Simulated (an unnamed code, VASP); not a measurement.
One calculation of YOsC4N4, two programs

```
Y Os C N
1.0
     6.20223    0.00000    0.00000
     0.00000    6.20223    0.00000
     0.00000    0.00000    6.20223
Y Os C N
1 1 4 4
Direct
  0.50000 0.50000 0.50000
  0.00000 0.00000 0.00000
  0.18089 0.18089 0.18089
  0.18089 0.81911 0.81911
  0.81911 0.18089 0.81911
  0.81911 0.81911 0.18089
  0.29193 0.29193 0.29193
  0.29193 0.70807 0.70807
  0.70807 0.29193 0.70807
  0.70807 0.70807 0.29193
```

Alike in both runs: functional PBE; k mesh 6 × 6 × 6; occupations gaussian, width 0.02 eV; collinear spin.

The unnamed code relaxed the structure, and its values are those at the end. VASP's run is a single point on that final structure, the one shown.

|  | VASP | unnamed code |
| --- | --- | --- |
| version | VASP 6.6.1 | unnamed code |
| potentials or method | VASP PAW PBE potentials, release 64 (Y_sv, Os, C, N) | scalar-relativistic, plane waves, PAW |
| plane-wave cutoff (eV) | 520 | 420 |
| valence electrons in the cell | 55 | 63 |

```csv
,VASP,unnamed code,unnamed code less VASP
gap on the k mesh at the Fermi level (eV),0.35,0.34,-0.003
least direct gap on the mesh (eV),0.40,0.39,-0.003
pressure (GPa),0.4,0.0,-0.39
rms of the force components (eV/Å),0.107,0.003,-0.1046
net moment per atom (μB),0.30,0.30,0.000
size of the moment on the site where the two differ most (μB),1.22,0.58,-0.643
```

Site moments also hang on the region over which each program counts them. VASP's potentials hold 55 valence electrons a cell and the unnamed code's 63, so a difference there can come from the potentials and not from the codes.

Neither program's run includes spin-orbit coupling. Noted on VASP's run: the standard files for N, O and F lose accuracy on very short bonds.

Time and hardware:

|  | unnamed code | VASP |
| --- | --- | --- |
| wall time | 118 s | not given |
| run on | 1 thread | 1 core |
| processor | Intel Xeon Platinum 8488C (Sapphire Rapids) | Intel Xeon 8259CL |
| launch command | `dft run input.yaml --threads 1 --pin off --max-ram 2560MiB --backend cpu --events-out ev --progress --plain --runs-dir out` | `mpirun -np 1 vasp_std > vasp.out` |

Each time is that of a single run on a host shared with other jobs, which can slow it. The unnamed code's time covers its whole relaxation, of 4 steps. The unnamed code was a development build.
